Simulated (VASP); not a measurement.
# Zr2N (Immm) in VASP: single point with PBE

Aim: the single point of Zr2N with PBE.

All numbers are computed with VASP 6.6.1; they aren't measurements. Logs are shortened: lines on timing, memory, paths and dates and some standing lists are left out, and cuts for length are marked.

## (1) The cell of the first run

Symmetry: Immm, No. 71, orthorhombic system. Conventional cell: a = 3.805 Å, b = 3.992 Å, c = 7.118 Å, α = 90.00°, β = 90.00°, γ = 90.00°. Within 3.2 Å of Zr (site symmetry mm2) lie 4 N at 2.45 to 2.83 Å and 5 Zr at 2.80 to 3.09 Å. Within 3.2 Å of N (site symmetry mmm) lie 8 Zr at 2.45 to 2.83 Å.

The cell was built from a structure type or drawn by symmetry, and may not be a known phase.

## (2) Single point, PBE

INCAR

```
PREC = Accurate
ENCUT = 520
EDIFF = 1E-6
ISMEAR = 0
SIGMA = 0.1
LREAL = False
LASPH = True
NELM = 80
ALGO = Normal
ISIF = 2
LWAVE = False
LCHARG = False
GGA = PE
NBANDS = 22
```

KPOINTS

```
Automatic mesh
0
Gamma
  6 6 6
```

POSCAR

```
Zr2N
1.0
   -1.9027137000      1.9958283100      3.5590752000
    1.9027137000     -1.9958283100      3.5590752000
    1.9027137000      1.9958283100     -3.5590752000
Zr N
2 1
Direct
    0.2172345300      0.2172345300      0.0000000000
    0.7827654700      0.7827654700      0.0000000000
    0.0000000000      0.5000000000      0.5000000000
```

Potentials or basis: VASP PAW PBE potentials, release 64 (Zr_sv, N).

Run with:

```bash
cat potpaw_PBE.64/Zr_sv/POTCAR potpaw_PBE.64/N/POTCAR > POTCAR
mpirun -np 1 vasp_std > vasp.out
```

OUTCAR:

```text
PREC = Accurate
   ENCUT = 520
   EDIFF = 1E-6
   ISMEAR = 0
   LREAL = False
   LASPH = True
   NELM = 80
   ISIF = 2
   GGA = PE

 ion  position               nearest neighbor table
   1  0.217  0.217  0.000-   3 2.45   3 2.45   2 2.80   2 2.80   2 2.80   2 2.80   3 2.83   3 2.83
                             2 3.09
   2  0.783  0.783  0.000-   3 2.45   3 2.45   1 2.80   1 2.80   1 2.80   1 2.80   3 2.83   3 2.83
                             1 3.09
   3  0.000  0.500  0.500-   1 2.45   2 2.45   1 2.45   2 2.45   1 2.83   2 2.83   2 2.83   1 2.83

  LATTYP: Found a body centered orthorhombic cell.
 ALAT       =     3.8054274000
 B/A-ratio  =     1.0489377934
 C/A-ratio  =     1.8705258705

  Lattice vectors:

 A1 = (  -1.9027137000,   1.9958283100,   3.5590752000)
 A2 = (   1.9027137000,  -1.9958283100,   3.5590752000)
 A3 = (   1.9027137000,   1.9958283100,  -3.5590752000)

Analysis of symmetry for initial positions (statically):
=====================================================================
 Subroutine PRICEL returns:
 Original cell was already a primitive cell.

 Routine SETGRP: Setting up the symmetry group for a
 body centered orthorhombic supercell.

 Subroutine GETGRP returns: Found  8 space group operations
 (whereof  8 operations were pure point group operations)
 out of a pool of  8 trial point group operations.

The static configuration has the point symmetry D_2h.

Analysis of symmetry for dynamics (positions and initial velocities):
=====================================================================
 Subroutine PRICEL returns:
 Original cell was already a primitive cell.

 Routine SETGRP: Setting up the symmetry group for a
 body centered orthorhombic supercell.

 Subroutine GETGRP returns: Found  8 space group operations
 (whereof  8 operations were pure point group operations)
 out of a pool of  8 trial point group operations.

The dynamic configuration has the point symmetry D_2h.

 Subroutine INISYM returns: Found  8 space group operations
 (whereof  8 operations are pure point group operations),
 and found     1 'primitive' translations

----------------------------------------------------------------------------------------

                                     Primitive cell

  volume of cell :      54.0622

  direct lattice vectors                    reciprocal lattice vectors
    -1.902713700  1.995828310  3.559075200     0.000000000  0.250522551  0.140485933
     1.902713700 -1.995828310  3.559075200     0.262782572  0.000000000  0.140485933
     1.902713700  1.995828310 -3.559075200     0.262782572  0.250522551  0.000000000

  length of vectors
     4.502295675  4.502295675  4.502295675     0.287224383  0.297978149  0.363065048

  position of ions in fractional coordinates (direct lattice)
     0.217234530  0.217234530  0.000000000
     0.782765470  0.782765470  0.000000000
     0.000000000  0.500000000  0.500000000

  ion indices of the primitive-cell ions
   primitive index   ion index
                 1           1
                 2           2
                 3           3

----------------------------------------------------------------------------------------

 KPOINTS: Automatic mesh

Automatic generation of k-mesh.
 Grid dimensions read from file:
 generate k-points for:    6    6    6

 Generating k-lattice:

  Cartesian coordinates                     Fractional coordinates (reciprocal lattice)
     0.000000000  0.041753759  0.023414322     0.166666667 -0.000000000  0.000000000
     0.043797095  0.000000000  0.023414322     0.000000000  0.166666667  0.000000000
     0.043797095  0.041753759  0.000000000     0.000000000 -0.000000000  0.166666667

  Length of vectors
     0.047870730  0.049663025  0.060510841

  Shift w.r.t. Gamma in fractional coordinates (k-lattice)
     0.000000000  0.000000000  0.000000000

 Subroutine IBZKPT returns following result:
 ===========================================

 Found     46 irreducible k-points:

 Following reciprocal coordinates:
            Coordinates               Weight
  0.000000  0.000000  0.000000      1.000000
  0.166667  0.000000  0.000000      4.000000
  0.333333  0.000000  0.000000      4.000000
  0.500000  0.000000  0.000000      2.000000
 -0.000000  0.166667  0.000000      4.000000
  0.166667  0.166667  0.000000      8.000000
[... 16 lines left out ...]
 -0.166667  0.166667  0.166667      2.000000
  0.166667  0.333333  0.166667      4.000000
 [... further k-points ...]
   k-points           NKPTS =     46   k-points in BZ     NKDIM =     46   number of bands    NBANDS=     22
   number of dos      NEDOS =    301   number of ions     NIONS =      3
   total plane-waves  NPLWV =  46656
   dimension x,y,z NGX =    36 NGY =   36 NGZ =   36
   dimension x,y,z NGXF=    72 NGYF=   72 NGZF=   72
   ions per type =               2   1
   NGX,Y,Z   is equivalent  to a cutoff of  13.29, 13.29, 13.29 a.u.
   NGXF,Y,Z  is equivalent  to a cutoff of  26.59, 26.59, 26.59 a.u.
 SYSTEM =  unknown system
   PREC   = accura    normal or accurate (medium, high low for compatibility)
   ISTART =      0    job   : 0-new  1-cont  2-samecut
   ICHARG =      2    charge: 1-file 2-atom 10-const
   ISPIN  =      1    spin polarized calculation?
   LNONCOLLINEAR =      F non collinear calculations
   LSORBIT =      F    spin-orbit coupling
   LASPH  =      T    aspherical Exc in radial PAW
   ENCUT  =  520.0 eV  38.22 Ry    6.18 a.u.   8.37  8.37  8.37*2*pi/ulx,y,z
   NELM   =     80;   NELMIN=  2; NELMDL= -5     # of ELM steps
   EDIFF  = 0.1E-05   stopping-criterion for ELM
   LREAL  =      F    real-space projection
   EDIFFG = 0.1E-04   stopping-criterion for IOM
   NSW    =      0    number of steps for IOM
   IBRION =     -1    ionic relax: 0-MD 1-quasi-New 2-CG
   NFREE  =      0    steps in history (QN), initial steepest desc. (CG)
   ISIF   =      2    stress and relaxation
   ISYM   =      2    0-nonsym 1-usesym 2-fastsym
   POTIM  = 0.5000    time-step for ionic-motion
   TEBEG  =    0.0;   TEEND  =   0.0 temperature during run
   PSTRESS=    0.0 pullay stress
   NELECT =      29.0000    total number of electrons
   NUPDOWN=      -1.0000    fix difference up-down
   EMIN   =  10.00;   EMAX   =-10.00  energy-range for DOS
   EFERMI =   0.00;   METHOD = LEGACY
   ISMEAR =     0;   SIGMA  =   0.10  broadening in eV -4-tet -1-fermi 0-gaus
   EFERMI_NEDOS =   21; number of points for ismear=-14 and -15
   IALGO  =     38    algorithm
   IMIX   =      4    mixing-type and parameters
     AMIX     =   0.40;   BMIX     =  1.00
     AMIX_MAG =   1.60;   BMIX_MAG =  1.00
  volume/ion in A,a.u.               =      18.02       121.61
  Fermi-wavevector in a.u.,A,eV,Ry     =   1.330177  2.513671 24.073767  1.769372
  Thomas-Fermi vector in A             =   2.459284
   LORBIT       =      0    0 simple, 1 ext, 2 COOP (PROOUT), +10 PAW based schemes
   GGA     = PE    functional components
   LHFCALC =     F    Hartree Fock is set to
   AEXX    =    0.0000 exact exchange contribution
   IVDW    =     0    specifies the selected vdW correction
   LEPSILON=     F    determine dielectric tensor
   LRPA    =     F    only Hartree local field effects (RPA)
 non-spin polarized calculation
 Gauss-broadening in eV      SIGMA  =   0.10
  energy-cutoff  :      520.00
  volume of cell :       54.06
 maximum number of plane-waves:      1475
 NGX is ok and might be reduce to    36
   NGX = 17   NGY = 17   NGZ = 17

 number of electron      29.0000000 magnetization

 Free energy of the ion-electron system (eV)
  ---------------------------------------------------
  ext. energy  EPLUGINS =         0.00000000
  ---------------------------------------------------
  free energy    TOTEN  =       -25.09085309 eV

  energy without entropy =      -25.07713435  energy(sigma->0) =      -25.08399372

 E-fermi :   8.5410     XC(G=0): -11.0500

 val. band max:        8.5327827782   @ k =  -0.1667   0.3333   0.0000
 cond. band min:       8.5425667117   @ k =  -0.3333   0.5000   0.1667
 fundamental gap:      0.0097839335
 Fermi energy:         8.5410224938

 k-point     1 :       0.0000    0.0000    0.0000
  band No.  band energies     occupation
      1     -40.5135      2.00000
      2     -40.0530      2.00000
      3     -19.0464      2.00000
      4     -18.8936      2.00000
      5     -18.4750      2.00000
      6     -18.3974      2.00000
[... 14 lines left out ...]
     21      13.3320      0.00000
     22      14.4808      0.00000

 k-point     2 :       0.1667    0.0000    0.0000
  band No.  band energies     occupation
      1     -40.4831      2.00000
      2     -40.0839      2.00000
      3     -18.9897      2.00000
      4     -18.8218      2.00000
      5     -18.5377      2.00000
      6     -18.3417      2.00000
[... 14 lines left out ...]
     21      13.1109      0.00000
     22      13.8873      0.00000

 k-point     3 :       0.3333    0.0000    0.0000
  band No.  band energies     occupation
      1     -40.4000      2.00000
      2     -40.1678      2.00000
      3     -18.8412      2.00000
      4     -18.6207      2.00000
      5     -18.6004      2.00000
      6     -18.2973      2.00000
[... 14 lines left out ...]
     21      12.6790      0.00000
     22      13.2137      0.00000

 k-point     4 :       0.5000    0.0000    0.0000
  band No.  band energies     occupation
      1     -40.3018      2.00000
      2     -40.2664      2.00000
      3     -18.7365      2.00000
      4     -18.6032      2.00000
      5     -18.3570      2.00000
      6     -18.3178      2.00000
[... 14 lines left out ...]
     21      12.0099      0.00000
     22      12.3860      0.00000

 k-point     5 :      -0.0000    0.1667    0.0000
  band No.  band energies     occupation
      1     -40.4822      2.00000
      2     -40.0830      2.00000
      3     -18.9638      2.00000
      4     -18.8685      2.00000
      5     -18.5296      2.00000
      6     -18.3358      2.00000
[... 14 lines left out ...]
     21      12.9225      0.00000
     22      14.5207      0.00000

 k-point     6 :       0.1667    0.1667    0.0000
  band No.  band energies     occupation
      1     -40.4511      2.00000
      2     -40.1137      2.00000
      3     -19.0619      2.00000
      4     -18.7190      2.00000
      5     -18.5477      2.00000
      6     -18.3044      2.00000
[... 14 lines left out ...]
     21      12.8266      0.00000
     22      13.5703      0.00000

 k-point     7 :       0.3333    0.1667    0.0000
  band No.  band energies     occupation
      1     -40.3755      2.00000
      2     -40.1889      2.00000
      3     -19.0507      2.00000
      4     -18.6829      2.00000
      5     -18.5492      2.00000
      6     -18.2844      2.00000
[... 324 lines left out ...]
      6     -18.2399      2.00000
[... 14 lines left out ...]
     21      12.4469      0.00000
     22      12.7316      0.00000

 k-point    21 :       0.1667    0.1667    0.1667
  band No.  band energies     occupation
      1     -40.3431      2.00000
      2     -40.2149      2.00000
      3     -19.1914      2.00000
      4     -18.9490      2.00000
      5     -18.5817      2.00000
      6     -18.2985      2.00000
[... 14 lines left out ...]
     21      12.5529      0.00000
     22      12.9480      0.00000

 k-point    22 :       0.3333    0.1667    0.1667
  band No.  band energies     occupation
      1     -40.2957      2.00000
      2     -40.2607      2.00000
      3     -19.1719      2.00000
      4     -19.1514      2.00000
      5     -18.6075      2.00000
      6     -18.2734      2.00000
[... 14 lines left out ...]
     21      12.1622      0.00000
     22      13.0765      0.00000

 k-point    23 :      -0.1667    0.1667    0.1667
  band No.  band energies     occupation
      1     -40.4059      2.00000
      2     -40.1569      2.00000
      3     -18.7477      2.00000
      4     -18.7215      2.00000
      5     -18.6131      2.00000
      6     -18.2451      2.00000
[... 14 lines left out ...]
     21      13.7367      0.00000
     22      13.7976      0.00000

 k-point    24 :       0.1667    0.3333    0.1667
  band No.  band energies     occupation
      1     -40.2948      2.00000
      2     -40.2598      2.00000
      3     -19.1824      2.00000
      4     -19.1580      2.00000
      5     -18.5992      2.00000
      6     -18.2720      2.00000
[... 14 lines left out ...]
     21      12.6157      0.00000
     22      13.1559      0.00000

 [... further k-points ...]
[... 5 lines left out ...]
  --------------------------------------------------------------------------------------
  -------------------------------------------------------------------------------------
  Total       -3.8219402      2.0407305     -6.9076420     -0.0000000      0.0000000      0.0000000
  in kB     -113.2662952     60.4787001   -204.7135677     -0.0000000      0.0000000      0.0000000
  external PRESSURE =     -85.8337209 kB  Pullay stress =       0.0000000 kB

 VOLUME and BASIS-vectors are now :
 -----------------------------------------------------------------------------
  energy-cutoff  :      520.00
  volume of cell :       54.06
      direct lattice vectors                 reciprocal lattice vectors
    -1.902713700  1.995828310  3.559075200     0.000000000  0.250522551  0.140485933
     1.902713700 -1.995828310  3.559075200     0.262782572  0.000000000  0.140485933
     1.902713700  1.995828310 -3.559075200     0.262782572  0.250522551  0.000000000

 POSITION                                       TOTAL-FORCE (eV/Angst)
 -----------------------------------------------------------------------------------
      0.00000      0.00000      1.54631        -0.000000     -0.000000      0.463768
      0.00000      0.00000      5.57184         0.000000      0.000000     -0.463768
      1.90271      0.00000      0.00000        -0.000000     -0.000000      0.000000
 -----------------------------------------------------------------------------------
    total drift:                                0.000000     -0.000000      0.000000

  FREE ENERGIE OF THE ION-ELECTRON SYSTEM (eV)
  ---------------------------------------------------
  free  energy   TOTEN  =       -25.0908530897 eV

  energy  without entropy=      -25.0771343487  energy(sigma->0) =      -25.08399372
```

Wall time 90 s (1 thread of Intel Xeon 8259CL, shared host); peak memory 0.23 GiB.

Results:

| Item | Value |
| --- | --- |
| Free energy | -25.0909 eV |
| Pressure | -8.6 GPa |
| Largest force | 0.464 eV/Å |
| Band gap on the k mesh | zero (an odd number of electrons rules out a gap without spin polarisation) |

Forces in eV/Å, atoms in the order of the input:
```
Zr   0.000  0.000  0.464
Zr   0.000  0.000 -0.464
N    0.000  0.000  0.000
```

Levels at points of the mesh, in eV from the Fermi level:
```
           k point  band 11  band 12  band 13  band 14  band 15  band 16  band 17  band 18
(0.00, 0.00, 0.00)    -4.36    -3.92    -2.56    -1.81    -1.08     0.37     2.80     3.85
(0.50, 0.00, 0.00)    -4.34    -3.70    -0.41     0.13     0.61     0.95     1.18     2.38
(0.00, 0.50, 0.00)    -3.60    -3.28    -1.47    -1.01     0.08     1.71     2.05     2.11
(0.50, 0.50, 0.00)    -3.68    -3.19    -1.49    -0.95    -0.51     1.53     2.55     2.60
(0.50, 0.50, 0.50)    -3.30    -3.03    -2.41    -1.55     0.20     0.59     1.13     1.40
```

Caveat: the cell stands under tension.
